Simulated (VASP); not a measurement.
# CaB2 (P6/mmm) in VASP: settings compared, part 2 of 2

VASP 6.6.1.

## (3) Single point, r2SCAN+rVV10

This run uses another cell than the first one, of 12.12 Å³/atom.

Contents of POSCAR:

```
CaB2
1.0
    3.2181876851      0.0000000000      0.0000000000
   -1.6090938426      2.7870322895      0.0000000000
    0.0000000000      0.0000000000      4.0546702096
Ca B
1 2
Direct
    0.0000000000      0.0000000000      0.0000000000
    0.3333333333      0.6666666667      0.5000000000
    0.6666666667      0.3333333333      0.5000000000
```

Contents of INCAR.step1:

```
SYSTEM = CaB2
PREC     = Accurate       ! precision mode
ENCUT    = 550            ! plane-wave cutoff, eV
ISMEAR   = -1             ! smearing method
SIGMA    = 0.05           ! smearing width, eV
LREAL    = .False.        ! projectors in reciprocal space
LASPH    = .True.         ! aspherical terms in the spheres
NELM     = 120            ! most SCF steps
NBANDS   = 15             ! bands
GGA      = PE             ! functional
ALGO     = Normal         ! electronic algorithm
EDIFF    = 1E-5           ! SCF threshold, eV
LWAVE    = .True.         ! write WAVECAR
LCHARG   = .False.        ! write CHGCAR
GGA_COMPAT= .False.
```

Contents of INCAR.step2:

```
SYSTEM = CaB2
PREC     = Accurate       ! precision mode
ENCUT    = 550            ! plane-wave cutoff, eV
EDIFF    = 1E-6           ! SCF threshold, eV
ISMEAR   = -1             ! smearing method
SIGMA    = 0.05           ! smearing width, eV
LREAL    = .False.        ! projectors in reciprocal space
LASPH    = .True.         ! aspherical terms in the spheres
NELM     = 120            ! most SCF steps
ALGO     = Normal         ! electronic algorithm
ISIF     = 2              ! what is computed and relaxed
LWAVE    = .False.        ! write WAVECAR
LCHARG   = .True.         ! write CHGCAR
METAGGA  = R2SCAN         ! meta-GGA
LMIXTAU  = .True.       
LUSE_VDW = .True.       
IVDW_NL  = 2            
BPARAM   = 11.95        
CPARAM   = 0.0093       
LELF     = .True.         ! ELF
LVHAR    = .True.       
NBANDS   = 15             ! bands
ISTART   = 1            
GGA_COMPAT= .False.
```

Contents of KPOINTS:

```
Automatic mesh
0
Gamma
  11 11 7
  0 0 0
```

Potentials or basis: VASP PAW PBE potentials, release 64 (Ca_sv, B).

The run is started by

```bash
> cat potpaw_PBE.64/Ca_sv/POTCAR potpaw_PBE.64/B/POTCAR > POTCAR
> cp INCAR.step1 INCAR
> mpirun -np 1 vasp_std > vasp.out
> cp INCAR.step2 INCAR
> mpirun -np 1 vasp_std > vasp.out
```

OUTCAR:

```text
SYSTEM = CaB2
   PREC = Accurate
   ENCUT = 550
   EDIFF = 1E-6
   ISMEAR = -1
   LREAL = .False.
   LASPH = .True.
   NELM = 120
   ISIF = 2
   METAGGA = R2SCAN
   IVDW_NL = 2
   BPARAM = 11.95
   ISTART = 1

 ion  position               nearest neighbor table
   1  0.000  0.000  0.000-
   2  0.333  0.667  0.500-   3 1.86   3 1.86   3 1.86
   3  0.667  0.333  0.500-   2 1.86   2 1.86   2 1.86

  LATTYP: Found a hexagonal cell.
 ALAT       =     3.2181876851
 C/A-ratio  =     1.2599234744

  Lattice vectors:

 A1 = (   3.2181876851,   0.0000000000,   0.0000000000)
 A2 = (  -1.6090938426,   2.7870322895,   0.0000000000)
 A3 = (   0.0000000000,   0.0000000000,   4.0546702096)

Analysis of symmetry for initial positions (statically):
=====================================================================
 Subroutine PRICEL returns:
 Original cell was already a primitive cell.

 Routine SETGRP: Setting up the symmetry group for a
 hexagonal supercell.

 Subroutine GETGRP returns: Found 24 space group operations
[... 181 lines left out ...]
      4     -16.6440      2.00000
      5      -6.4333      2.00000
      6       2.7598      2.00000
      7       5.1387      0.00077
      8       5.1387      0.00077
      9       5.4471      0.00000
     10      10.5590      0.00000
     11      10.5591      0.00000
     12      11.4384      0.00000
     13      11.4384      0.00000
     14      11.9923      0.00000
[... 401 lines left out ...]
      2     -17.0102      2.00000
      3     -16.7826      2.00000
      4     -16.7377      2.00000
      5      -5.2962      2.00000
      6       2.1802      2.00000
      7       2.5436      2.00000
      8       3.8688      2.00000
      9       6.9347      0.00000
     10       8.3355      0.00000
     11      10.6949      0.00000
     12      10.9175      0.00000
     13      11.6627      0.00000
     14      12.3420      0.00000
     15      13.1274      0.00000

 [... further k-points ...]

------------------------ aborting loop because EDIFF is reached ----------------------------------------

  FORCE on cell =-STRESS in cart. coord.  units (eV):
  Direction    XX          YY          ZZ          XY          YZ          ZX
  --------------------------------------------------------------------------------------
  -------------------------------------------------------------------------------------
  Total        0.1059225      0.1059225      0.1909496     -0.0000000     -0.0000000     -0.0000000
  in kB        4.6664854      4.6664854      8.4124086     -0.0000000     -0.0000000     -0.0000000
  external PRESSURE =       5.9151264 kB  Pullay stress =       0.0000000 kB

 VOLUME and BASIS-vectors are now :
 -----------------------------------------------------------------------------
  energy-cutoff  :      550.00
  volume of cell :       36.37
      direct lattice vectors                 reciprocal lattice vectors
     3.218187685  0.000000000  0.000000000     0.310733897  0.179402299  0.000000000
    -1.609093843  2.787032289  0.000000000     0.000000000  0.358804598  0.000000000
     0.000000000  0.000000000  4.054670210     0.000000000  0.000000000  0.246629183

 POSITION                                       TOTAL-FORCE (eV/Angst)
 -----------------------------------------------------------------------------------
      0.00000      0.00000      0.00000         0.000000      0.000000      0.000000
     -0.00000      1.85802      2.02734        -0.000000      0.000000      0.000000
      1.60909      0.92901      2.02734         0.000000      0.000000     -0.000000
 -----------------------------------------------------------------------------------
    total drift:                               -0.000000      0.000000      0.000000

  FREE ENERGIE OF THE ION-ELECTRON SYSTEM (eV)
  ---------------------------------------------------
  free  energy   TOTEN  =       -22.0295947493 eV

  energy  without entropy=      -22.0228918057  energy(sigma->0) =      -22.02624328
```

OSZICAR.step1:

```text
N       E                     dE             d eps       ncg     rms          rms(c)
DAV:   1     0.942097342811E+02    0.94210E+02   -0.80187E+03  1920   0.108E+03
DAV:   2    -0.135042169436E+02   -0.10771E+03   -0.10181E+03  2305   0.265E+02
DAV:   3    -0.166220341109E+02   -0.31178E+01   -0.30701E+01  2753   0.424E+01
DAV:   4    -0.167572515134E+02   -0.13522E+00   -0.13515E+00  2502   0.747E+00
DAV:   5    -0.167585526186E+02   -0.13011E-02   -0.13011E-02  2731   0.793E-01    0.558E+00
DAV:   6    -0.158175526588E+02    0.94100E+00   -0.90213E-01  2368   0.618E+00    0.253E+00
DAV:   7    -0.157455805225E+02    0.71972E-01   -0.29948E-01  2810   0.316E+00    0.864E-01
DAV:   8    -0.157481791819E+02   -0.25987E-02   -0.66664E-02  2467   0.232E+00    0.366E-01
DAV:   9    -0.157420924026E+02    0.60868E-02   -0.17492E-02  2441   0.107E+00    0.113E-01
DAV:  10    -0.157419391734E+02    0.15323E-03   -0.17884E-03  2227   0.305E-01    0.647E-02
DAV:  11    -0.157419434179E+02   -0.42445E-05   -0.53349E-05  2594   0.451E-02
   1 F= -.15741943E+02 E0= -.15737805E+02  d E =-.827647E-02
```

It took 5 min on 1 thread of Intel Xeon (Emerald Rapids), shared host; peak memory 0.3 GiB.

What came out:

```
Free energy            : -22.0296 eV
Pressure               : 0.6 GPa
Band gap on the k mesh : zero (bands 8 and 9 overlap by 1.57 eV)
```

Stress tensor (GPa, compression positive):
```
0.47 0.00 0.00
0.00 0.47 0.00
0.00 0.00 0.84
```

Caveat: the PAW data sets were made with another functional, which shifts forces and pressure a little.

## (4) Single point, revPBE+D3(BJ)

This run uses another cell than the first one, of 11.69 Å³/atom.

Contents of INCAR:

```
  PREC = Accurate
  ENCUT = 500
  EDIFF = 1E-6
  ISMEAR = -1
  SIGMA = 0.05
  LREAL = F
  LASPH = T
  NELM = 120
  ALGO = Normal
  ISIF = 2
  LWAVE = F
  LCHARG = F
  GGA = RE
  IVDW = 12
  NBANDS = 15
  GGA_COMPAT = F
```

Contents of KPOINTS:

```
regular mesh
0
Gamma
  11 11 7
```

Contents of POSCAR:

```
CaB2
1.0
    3.1759055289      0.0000000000      0.0000000000
   -1.5879527645      2.7504148681      0.0000000000
    0.0000000000      0.0000000000      4.0155821713
Ca B
1 2
Direct
    0.0000000000      0.0000000000      0.0000000000
    0.3333333333      0.6666666667      0.5000000000
    0.6666666667      0.3333333333      0.5000000000
```

The run is started by

```bash
> cat potpaw_PBE.64/Ca_sv/POTCAR potpaw_PBE.64/B/POTCAR > POTCAR
> mpirun -np 1 vasp_std > vasp.out
```

It took 22 s on 1 thread of Intel Xeon 8481C, shared host; peak memory 0.17 GiB.

Results (log left out):

```yaml
Free_energy: -16.6588 eV
Pressure: 0.3 GPa
Band_gap_on_the_k_mesh: zero (bands 8 and 9 overlap by 1.60 eV)
Dispersion_energy_per_atom: -0.564 eV
```

Stress tensor (GPa, compression positive):
```
0.21 0.00 0.00
0.00 0.21 0.00
0.00 0.00 0.47
```

Levels at points of the mesh, in eV from the Fermi level:
```csv
k point,band 4,band 5,band 6,band 7,band 8,band 9,band 10,band 11,band 12,band 13
"(0.00, 0.00, 0.00)",-20.40,-10.62,-1.80,0.41,0.41,0.48,5.60,5.60,6.47,6.47
```

Caveat: the PAW data sets were made with another functional, which shifts forces and pressure a little.

## (5) Summary

```tsv
task	level	cell	cutoff (eV)	gap on the mesh (eV)	pressure (GPa)
relaxation of cell and atoms	revPBE+D3(BJ)	relaxed from a = 3.226, b = 3.226, c = 4.067 Å, angles 90.0, 90.0, 120.0°, 3 atoms	500	none	0.0
single point	r2SCAN+rVV10	a = 3.218, b = 3.218, c = 4.055 Å, angles 90.0, 90.0, 120.0°, 3 atoms	550	none	0.6
single point	revPBE+D3(BJ)	a = 3.176, b = 3.176, c = 4.016 Å, angles 90.0, 90.0, 120.0°, 3 atoms	500	none	0.3
```

Alike in all rows: potentials or basis VASP PAW PBE potentials, release 64 (Ca_sv, B); no spin polarisation; k mesh 11 × 11 × 7; smearing fermi-dirac 0.05 eV.

Caveats: the PAW data sets were made with another functional, which shifts forces and pressure a little.

Absolute energies hang on the potentials; compare differences alone.
